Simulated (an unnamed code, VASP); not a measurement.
Ge in VASP and in the unnamed code

The input POSCAR:

```
Ge
1.0
    0.0000000000      2.8289100000      2.8289100000
    2.8289100000      0.0000000000      2.8289100000
    2.8289100000      2.8289100000      0.0000000000
Ge
2
Direct
    0.7500000000      0.7500000000      0.7500000000
    0.5000000000      0.5000000000      0.5000000000
```

The input INCAR.step1:

```
PREC     = Accurate       # precision mode
ENCUT    = 520            # plane-wave cutoff, eV
EDIFF    = 1E-5           # SCF threshold, eV
ISMEAR   = -1             # smearing method
SIGMA    = 0.05           # smearing width, eV
LREAL    = False          # projectors in reciprocal space
LASPH    = True           # aspherical terms in the spheres
NELM     = 100            # most SCF steps
ALGO     = Normal         # electronic algorithm
ISIF     = 2              # what is computed and relaxed
LWAVE    = True           # write WAVECAR
NBANDS   = 21             # bands
GGA      = PE             # functional
```

File INCAR.step2:

```
PREC     = Accurate       # precision mode
ENCUT    = 520            # plane-wave cutoff, eV
EDIFF    = 1E-7           # SCF threshold, eV
ISMEAR   = -1             # smearing method
SIGMA    = 0.05           # smearing width, eV
LREAL    = False          # projectors in reciprocal space
LASPH    = True           # aspherical terms in the spheres
NELM     = 100            # most SCF steps
ALGO     = Normal         # electronic algorithm
ISIF     = 2              # what is computed and relaxed
LWAVE    = False          # write WAVECAR
LCHARG   = True           # write CHGCAR
GGA      = PE             # functional
LHFCALC  = True           # exact exchange
AEXX     = 0.25           # exact-exchange fraction
PRECFOCK = Normal       
LELF     = True           # ELF
LVHAR    = True         
NBANDS   = 21             # bands
ISTART   = 1
```

Contents of KPOINTS:

```
Automatic mesh
0
Gamma
  5 5 5
```

File input.yaml:

```yaml
crystal:
  lattice:
    - [0.0, 2.82891, 2.82891]
    - [2.82891, 0.0, 2.82891]
    - [2.82891, 2.82891, 0.0]
  atoms:
    - { symbol: Ge, position: [0.75, 0.75, 0.75] }
    - { symbol: Ge, position: [0.5, 0.5, 0.5] }
hamiltonian:
  xc: pbe0
  pseudopotentials: { kind: paw }
kpoints:
  mp_grid: { grid: [5, 5, 5] }
  band_path:
    path:
      - [[0.0, 0.0, 0.0], [0.5, 0.0, 0.5], [0.5, 0.25, 0.75], [0.375, 0.375, 0.75], [0.0, 0.0, 0.0], [0.5, 0.5, 0.5], [0.625, 0.25, 0.625], [0.5, 0.25, 0.75], [0.5, 0.5, 0.5], [0.375, 0.375, 0.75]]
      - [[0.625, 0.25, 0.625], [0.5, 0.0, 0.5]]
    npoints: 4
scf:
  occupations: { method: fermi_dirac, width: 0.05 }
  n_extra_bands: 6
output:
  forces: true
  stress: true
  eigenvalues: true
  fatbands: false
  write_density: true
  write_potential: true
  elf: true
  volumetric_format: npy
```

Alike in both runs: functional PBE0; k mesh 5 × 5 × 5; occupations fermi-dirac, width 0.05 eV; no spin polarisation.

|  | VASP | unnamed code |
| --- | --- | --- |
| version | VASP 6.6.1 | unnamed code |
| potentials or method | VASP PAW PBE potentials, release 64 (Ge_d) | unnamed-code PAW |
| plane-wave cutoff (eV) | 520 | 420 |
| valence electrons in the cell | 28 | 28 |
| task | single point | band structure |

```csv
,VASP,unnamed code,unnamed code less VASP
gap on the k mesh at the Fermi level (eV),1.56,1.50,-0.063
least direct gap on the mesh (eV),1.56,1.50,-0.063
pressure (GPa),0.7,0.8,+0.11
```

Time and hardware:

|  | VASP | unnamed code |
| --- | --- | --- |
| wall time | not given | 156 s |
| run on | 1 core | 2 threads |
| processor | Intel Xeon 6975P-C (Granite Rapids) | AMD EPYC 7B13 (Zen 3) |
| launch command | `mpirun -np 1 vasp_std > vasp.out` | `dft run input.yaml --threads 2 --pin off --max-ram 5632MiB --backend cpu --events-out ev --progress --plain --runs-dir out` |

Each time is that of a single run on a shared host, so it is rough. A time includes anything else that the run computed. The unnamed code was a development build. These times show the scale of the cost.
